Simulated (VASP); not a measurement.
# MoS2 in VASP: further runs

The runs below take MoS2 through single point, with PBE.

All numbers are computed with VASP 6.6.1; they aren't measurements. Logs are shortened: lines on timing, memory, paths and dates and some standing lists are left out, and cuts for length are marked.

## Step 1: The cell of the first run

The cell holds a slab with vacuum, 6 atoms: a = 3.163 Å, b = 3.163 Å, c = 24.127 Å, α = 90.00°, β = 90.00°, γ = 120.00°.

## Step 2: Single point, PBE

Contents of INCAR:

```
ALGO = Normal
DIPOL = 0.5 0.5 0.525
EDIFF = 1E-6
ENCUT = 400
GGA = PE
GGA_COMPAT = False
IDIPOL = 3
ISIF = 2
ISMEAR = -1
LASPH = True
LCHARG = False
LDIPOL = True
LREAL = False
LWAVE = False
NBANDS = 35
NELM = 120
NELMDL = -8
PREC = Accurate
SIGMA = 0.05
```

Contents of KPOINTS:

```
k-points
0
Gamma
  10 10 1
```

Contents of POSCAR:

```
MoS2
1.0
    3.1630007135      0.0000000000      0.0000000000
   -1.5815003568      2.7392389701      0.0000000000
    0.0000000000      0.0000000000     24.1268233650
S Mo
4 2
Direct
    0.3333333333      0.6666666667      0.3108573345
    0.3333333333      0.6666666667      0.4353450600
    0.0000000000      0.0000000000      0.6109849878
    0.0000000000      0.0000000000      0.7411341164
    0.6666666667      0.3333333333      0.3731138871
    0.3333333333      0.6666666667      0.6760612679
```

Potentials or basis: VASP PAW PBE potentials, release 64 (S, Mo_sv).

Run with:

```console
$ cat potpaw_PBE.64/S/POTCAR potpaw_PBE.64/Mo_sv/POTCAR > POTCAR
$ mpirun -np 1 vasp_std > vasp.out
```

OUTCAR:

```text
EDIFF = 1E-6
   ENCUT = 400
   GGA = PE
   ISIF = 2
   ISMEAR = -1
   LASPH = True
   LREAL = False
   NELM = 120
   NELMDL = -8
   PREC = Accurate

 ion  position               nearest neighbor table
   1  0.333  0.667  0.311-   5 2.36   5 2.36   5 2.36
   2  0.333  0.667  0.435-   5 2.36   5 2.36   5 2.36
   3  0.000  0.000  0.611-   6 2.41   6 2.41   6 2.41
   4  0.000  0.000  0.741-   6 2.41   6 2.41   6 2.41
   5  0.667  0.333  0.373-   2 2.36   2 2.36   2 2.36   1 2.36   1 2.36   1 2.36
   6  0.333  0.667  0.676-   4 2.41   4 2.41   4 2.41   3 2.41   3 2.41   3 2.41

  LATTYP: Found a hexagonal cell.
 ALAT       =     3.1630007135
 C/A-ratio  =     7.6278273546

  Lattice vectors:

 A1 = (   3.1630007135,   0.0000000000,   0.0000000000)
 A2 = (  -1.5815003568,   2.7392389701,   0.0000000000)
 A3 = (   0.0000000000,   0.0000000000,  24.1268233650)

Analysis of symmetry for initial positions (statically):
=====================================================================
 Subroutine PRICEL returns:
 Original cell was already a primitive cell.

 Routine SETGRP: Setting up the symmetry group for a
 hexagonal supercell.

 Subroutine GETGRP returns: Found  6 space group operations
 (whereof  6 operations were pure point group operations)
 out of a pool of 24 trial point group operations.

The static configuration has the point symmetry C_3v.

Analysis of symmetry for dynamics (positions and initial velocities):
=====================================================================
 Subroutine PRICEL returns:
 Original cell was already a primitive cell.

 Routine SETGRP: Setting up the symmetry group for a
 hexagonal supercell.

 Subroutine GETGRP returns: Found  6 space group operations
 (whereof  6 operations were pure point group operations)
 out of a pool of 24 trial point group operations.

The dynamic configuration has the point symmetry C_3v.

 Subroutine INISYM returns: Found  6 space group operations
 (whereof  6 operations are pure point group operations),
 and found     1 'primitive' translations

----------------------------------------------------------------------------------------

                                     Primitive cell

  volume of cell :     209.0400

  direct lattice vectors                    reciprocal lattice vectors
     3.163000713  0.000000000  0.000000000     0.316155477  0.182532450  0.000000000
    -1.581500357  2.739238970  0.000000000     0.000000000  0.365064900  0.000000000
     0.000000000  0.000000000 24.126823365     0.000000000  0.000000000  0.041447645

  length of vectors
     3.163000713  3.163000714 24.126823365     0.365064900  0.365064900  0.041447645

  position of ions in fractional coordinates (direct lattice)
     0.333333333  0.666666667  0.310857334
     0.333333333  0.666666667  0.435345060
     0.000000000  0.000000000  0.610984988
     0.000000000  0.000000000  0.741134116
     0.666666667  0.333333333  0.373113887
     0.333333333  0.666666667  0.676061268

  ion indices of the primitive-cell ions
   primitive index   ion index
                 1           1
                 2           2
                 3           3
                 4           4
                 5           5
                 6           6

----------------------------------------------------------------------------------------

 KPOINTS: k-points

Automatic generation of k-mesh.
 Grid dimensions read from file:
 generate k-points for:   10   10    1

 Generating k-lattice:

  Cartesian coordinates                     Fractional coordinates (reciprocal lattice)
     0.031615548  0.018253245  0.000000000     0.100000000  0.000000000  0.000000000
     0.000000000  0.036506490  0.000000000     0.000000000  0.100000000  0.000000000
     0.000000000  0.000000000  0.041447645     0.000000000  0.000000000  1.000000000

  Length of vectors
     0.036506490  0.036506490  0.041447645

  Shift w.r.t. Gamma in fractional coordinates (k-lattice)
     0.000000000  0.000000000  0.000000000

 Subroutine IBZKPT returns following result:
 ===========================================

 Found     14 irreducible k-points:

 Following reciprocal coordinates:
            Coordinates               Weight
  0.000000  0.000000  0.000000      1.000000
  0.100000  0.000000  0.000000      6.000000
  0.200000  0.000000  0.000000      6.000000
  0.300000  0.000000  0.000000      6.000000
  0.400000  0.000000  0.000000      6.000000
  0.500000  0.000000  0.000000      3.000000
  0.100000  0.100000  0.000000      6.000000
  0.200000  0.100000  0.000000     12.000000
  0.300000  0.100000  0.000000     12.000000
  0.400000  0.100000  0.000000     12.000000
  0.200000  0.200000  0.000000      6.000000
  0.300000  0.200000  0.000000     12.000000
  0.400000  0.200000  0.000000      6.000000
  0.300000  0.300000  0.000000      6.000000
   k-points           NKPTS =     14   k-points in BZ     NKDIM =     14   number of bands    NBANDS=     35
   number of dos      NEDOS =    301   number of ions     NIONS =      6
   total plane-waves  NPLWV =  92160
   dimension x,y,z NGX =    24 NGY =   24 NGZ =  160
   dimension x,y,z NGXF=    48 NGYF=   48 NGZF=  320
   ions per type =               4   2
   NGX,Y,Z   is equivalent  to a cutoff of  12.61, 12.61, 11.02 a.u.
   NGXF,Y,Z  is equivalent  to a cutoff of  25.23, 25.23, 22.05 a.u.
 SYSTEM =  unknown system
   PREC   = accura    normal or accurate (medium, high low for compatibility)
   ISTART =      0    job   : 0-new  1-cont  2-samecut
   ICHARG =      2    charge: 1-file 2-atom 10-const
   ISPIN  =      1    spin polarized calculation?
   LNONCOLLINEAR =      F non collinear calculations
   LSORBIT =      F    spin-orbit coupling
   LASPH  =      T    aspherical Exc in radial PAW
   ENCUT  =  400.0 eV  29.40 Ry    5.42 a.u.   5.16  5.16 39.34*2*pi/ulx,y,z
   NELM   =    120;   NELMIN=  2; NELMDL= -8     # of ELM steps
   EDIFF  = 0.1E-05   stopping-criterion for ELM
   LREAL  =      F    real-space projection
   EDIFFG = 0.1E-04   stopping-criterion for IOM
   NSW    =      0    number of steps for IOM
   IBRION =     -1    ionic relax: 0-MD 1-quasi-New 2-CG
   NFREE  =      0    steps in history (QN), initial steepest desc. (CG)
   ISIF   =      2    stress and relaxation
   ISYM   =      2    0-nonsym 1-usesym 2-fastsym
   POTIM  = 0.5000    time-step for ionic-motion
   TEBEG  =    0.0;   TEEND  =   0.0 temperature during run
   PSTRESS=    0.0 pullay stress
   NELECT =      52.0000    total number of electrons
   NUPDOWN=      -1.0000    fix difference up-down
   EMIN   =  10.00;   EMAX   =-10.00  energy-range for DOS
   EFERMI =   0.00;   METHOD = LEGACY
   ISMEAR =    -1;   SIGMA  =   0.05  broadening in eV -4-tet -1-fermi 0-gaus
   EFERMI_NEDOS =   21; number of points for ismear=-14 and -15
   IALGO  =     38    algorithm
   IMIX   =      4    mixing-type and parameters
     AMIX     =   0.40;   BMIX     =  1.00
     AMIX_MAG =   1.60;   BMIX_MAG =  1.00
  volume/ion in A,a.u.               =      34.84       235.11
  Fermi-wavevector in a.u.,A,eV,Ry     =   1.029594  1.945651 14.423054  1.060065
  Thomas-Fermi vector in A             =   2.163650
   LORBIT       =      0    0 simple, 1 ext, 2 COOP (PROOUT), +10 PAW based schemes
   GGA     = PE    functional components
   LHFCALC =     F    Hartree Fock is set to
   AEXX    =    0.0000 exact exchange contribution
   IVDW    =     0    specifies the selected vdW correction
   LEPSILON=     F    determine dielectric tensor
   LRPA    =     F    only Hartree local field effects (RPA)
 non-spin polarized calculation
  energy-cutoff  :      400.00
  volume of cell :      209.04
 maximum number of plane-waves:      3821
 NGX is ok and might be reduce to    24

 dipolmoment           0.000000      0.000000     -0.000003 electrons x Angstroem

 number of electron      51.9999996 magnetization

 dipolmoment           0.000000      0.000000      0.000024 electrons x Angstroem

 Free energy of the ion-electron system (eV)
  ---------------------------------------------------
  ext. energy  EPLUGINS =         0.00000000
  ---------------------------------------------------
  free energy    TOTEN  =       -43.60455274 eV

  energy without entropy =      -43.60455270  energy(sigma->0) =      -43.60455272

 E-fermi :   1.5240     XC(G=0):  -6.0650

 val. band max:        0.8181755062   @ k =   0.0000   0.0000   0.0000
 cond. band min:       2.2982481835   @ k =   0.3000   0.3000   0.0000
 fundamental gap:      1.4800726774
 Fermi energy:         1.5239754716

 k-point     1 :       0.0000    0.0000    0.0000
  band No.  band energies     occupation
      1     -60.2328      2.00000
      2     -60.2072      2.00000
      3     -34.4099      2.00000
      4     -34.3624      2.00000
      5     -34.1973      2.00000
      6     -34.1973      2.00000
[... 27 lines left out ...]
     34       3.8353      0.00000
     35       6.0192      0.00000

 k-point     2 :       0.1000    0.0000    0.0000
  band No.  band energies     occupation
      1     -60.2288      2.00000
      2     -60.2033      2.00000
      3     -34.4017      2.00000
      4     -34.3548      2.00000
      5     -34.2379      2.00000
      6     -34.2064      2.00000
[... 27 lines left out ...]
     34       3.7030      0.00000
     35       6.2466      0.00000

 k-point     3 :       0.2000    0.0000    0.0000
  band No.  band energies     occupation
      1     -60.2182      2.00000
      2     -60.1932      2.00000
      3     -34.3803      2.00000
      4     -34.3434      2.00000
      5     -34.3349      2.00000
      6     -34.2725      2.00000
[... 27 lines left out ...]
     34       4.2949      0.00000
     35       6.8194      0.00000

 k-point     4 :       0.3000    0.0000    0.0000
  band No.  band energies     occupation
      1     -60.2052      2.00000
      2     -60.1806      2.00000
      3     -34.4716      2.00000
      4     -34.3943      2.00000
      5     -34.3540      2.00000
      6     -34.3104      2.00000
[... 27 lines left out ...]
     34       4.8267      0.00000
     35       7.6215      0.00000

 k-point     5 :       0.4000    0.0000    0.0000
  band No.  band energies     occupation
      1     -60.1946      2.00000
      2     -60.1705      2.00000
      3     -34.5732      2.00000
      4     -34.4909      2.00000
      5     -34.3324      2.00000
      6     -34.2904      2.00000
[... 258 lines left out ...]
 k-point    12 :       0.3000    0.2000    0.0000
  band No.  band energies     occupation
      1     -60.1906      2.00000
      2     -60.1666      2.00000
      3     -34.5461      2.00000
      4     -34.4647      2.00000
      5     -34.3607      2.00000
      6     -34.3243      2.00000
[... 27 lines left out ...]
     34       5.4321      0.00000
     35       7.9039      0.00000

 k-point    13 :       0.4000    0.2000    0.0000
  band No.  band energies     occupation
      1     -60.1873      2.00000
      2     -60.1634      2.00000
      3     -34.5644      2.00000
      4     -34.4821      2.00000
      5     -34.3811      2.00000
      6     -34.3176      2.00000
[... 27 lines left out ...]
     34       5.4059      0.00000
     35       7.2869      0.00000

 k-point    14 :       0.3000    0.3000    0.0000
  band No.  band energies     occupation
      1     -60.1861      2.00000
      2     -60.1622      2.00000
      3     -34.5283      2.00000
      4     -34.4466      2.00000
      5     -34.4329      2.00000
      6     -34.3604      2.00000
[... 27 lines left out ...]
     34       5.6899      0.00000
     35       7.8054      0.00000

------------------------ aborting loop because EDIFF is reached ----------------------------------------

 vacuum level on the upper side and lower side of the slab       (xc-potential included)        -0.127        -0.138

  FORCE on cell =-STRESS in cart. coord.  units (eV):
  Direction    XX          YY          ZZ          XY          YZ          ZX
  --------------------------------------------------------------------------------------
  -------------------------------------------------------------------------------------
  Total        2.5111036      2.5111036      3.8683876     -0.0000000      0.0000000      0.0000000
  in kB       19.2462385     19.2462385     29.6490790     -0.0000000      0.0000000      0.0000000
  external PRESSURE =      22.7138520 kB  Pullay stress =       0.0000000 kB

 VOLUME and BASIS-vectors are now :
 -----------------------------------------------------------------------------
  energy-cutoff  :      400.00
  volume of cell :      209.04
      direct lattice vectors                 reciprocal lattice vectors
     3.163000713  0.000000000  0.000000000     0.316155477  0.182532450  0.000000000
    -1.581500357  2.739238970  0.000000000     0.000000000  0.365064900  0.000000000
     0.000000000  0.000000000 24.126823365     0.000000000  0.000000000  0.041447645

 POSITION                                       TOTAL-FORCE (eV/Angst)
 -----------------------------------------------------------------------------------
     -0.00000      1.82616      7.50000         0.000000     -0.000000     -1.372594
     -0.00000      1.82616     10.50349         0.000000      0.000000      1.382611
      0.00000      0.00000     14.74113         0.000000      0.000000      0.011583
      0.00000      0.00000     17.88121         0.000000      0.000000     -0.010244
      1.58150      0.91308      9.00205        -0.000000      0.000000     -0.011743
     -0.00000      1.82616     16.31121        -0.000000      0.000000      0.000387
 -----------------------------------------------------------------------------------
    total drift:                                0.000000      0.000000     -0.000608

  FREE ENERGIE OF THE ION-ELECTRON SYSTEM (eV)
  ---------------------------------------------------
  free  energy   TOTEN  =       -43.6045527370 eV

  energy  without entropy=      -43.6045526992  energy(sigma->0) =      -43.60455272

 vacuum level on the upper side and lower side of the slab         6.421         6.411
```

It took 2.1 min on 1 thread of Intel Xeon 8481C, shared host; peak memory 0.3 GiB.

Results:

* Free energy: -43.6046 eV
* Largest force: 1.383 eV/Å
* Band gap on the k mesh: 1.48 eV (least direct gap 1.78 eV)

Forces on the atoms (eV/Å):
```
S    0.000  0.000 -1.373
S    0.000  0.000  1.383
S    0.000  0.000  0.012
S    0.000  0.000 -0.010
Mo   0.000  0.000 -0.012
Mo   0.000  0.000  0.000
```

[end of part 1 of 3]
